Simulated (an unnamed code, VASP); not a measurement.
# HfO2 in VASP and in the unnamed code

```
Hf O
1.0
     3.76225   -0.02368   -0.87515
     0.01731    3.49043   -0.02003
    -1.23731    0.03889    5.72616
Hf O
2 4
Direct
  0.64681 0.66666 0.48059
  0.85319 0.16668 0.01941
  0.89715 0.16666 0.66683
  0.60285 0.66667 0.83317
  0.44932 0.16667 0.18280
  0.05068 0.66666 0.31720
```

Change from the starting cell: all atoms moved at random, sigma 0.4 Å a component, cell strained at random, sigma 0.1; relaxed back.

Alike in both runs: functional PBE; k mesh 6 × 6 × 4; occupations gaussian, width 0.05 eV; no spin polarisation.

The unnamed code relaxed the structure, and its values are those at the end. VASP's run is a single point on that final structure, the one shown.

|  | VASP | unnamed code |
| --- | --- | --- |
| version | VASP 6.6.1 | unnamed code |
| potentials or method | VASP PAW PBE potentials, release 64 (Hf_pv, O) | scalar-relativistic, plane waves, PAW |
| plane-wave cutoff (eV) | 600 | 420 |
| valence electrons in the cell | 44 | 76 |

The unnamed code gave:

* gap on the k mesh at the Fermi level (eV): 4.87
* least direct gap on the mesh (eV): 4.87
* pressure (GPa): 0.0
* rms of the force components (eV/Å): 0.000

Task: Estimate VASP's values.

Result: gap on the k mesh at the Fermi level (eV): 4.83; least direct gap on the mesh (eV): 4.83; pressure (GPa): -3.1; rms of the force components (eV/Å): 0.046.

The functional is the same, so the differences come from potentials, cutoffs and numerics. VASP's potentials hold 44 valence electrons a cell and the unnamed code's 76, so a difference there can come from the potentials and not from the codes.

Spin-orbit coupling is off throughout.

Time and hardware:

- unnamed code: 5.8 min of wall time on 2 threads of an Arm Neoverse V2, started by `dft run input.yaml --threads 2 --pin off --max-ram 5120MiB --backend cpu --events-out ev --progress --plain --runs-dir out`.

Each run was timed once on a shared host, so it is rough. The unnamed code's time covers its whole relaxation, of 24 steps. The unnamed code was a development build.
